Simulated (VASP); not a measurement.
Runs of VASP 6.6.1 on Eu. The structure is that of space group Im-3m (No. 229), or close to it. The cells are those of the table. 

| cell | gap on the mesh (eV) | pressure (GPa) | moment (μB) |
| --- | --- | --- | --- |
| a = 3.797 Å, angles 109.5°, 1 atom | none | (a) | (b) |
| a = 3.745 Å, angles 109.5°, 1 atom | none | 0.4 | 7.24 |
| a = 3.822 Å, angles 109.5°, 1 atom | none | -0.5 | (c) |
| a = 3.771 Å, angles 109.5°, 1 atom | none | 0.0 | 7.25 |

Alike in all rows: task single point; level PBE; potentials or basis VASP PAW PBE potentials, release 64 (Eu); spin collinear, ferromagnetic start; k mesh 14 × 14 × 14; cutoff (eV) 520; smearing fermi-dirac 0.05 eV.

Question: Fill in the values left out.

Answer: (a) -0.3; (b) 7.26; (c) 7.27.

Caveats: spin-orbit coupling is left out, which moves the levels of the heavy elements; semilocal functionals describe open f shells poorly, which spoils levels, moments and volumes.

A k mesh can miss the band edges, and the runs leave out spin-orbit coupling on Eu.

A gap of «none» marks levels without a gap at the run's occupations.

Time and hardware: 4 timed runs behind this (PBE single point) took 2 to 2.3 min of wall time each, on one MPI rank of AMD EPYC 9R45 (Zen 5). Launch command: `mpirun -np 1 vasp_std > vasp.out`. The hosts were shared with other jobs, which can slow a run.
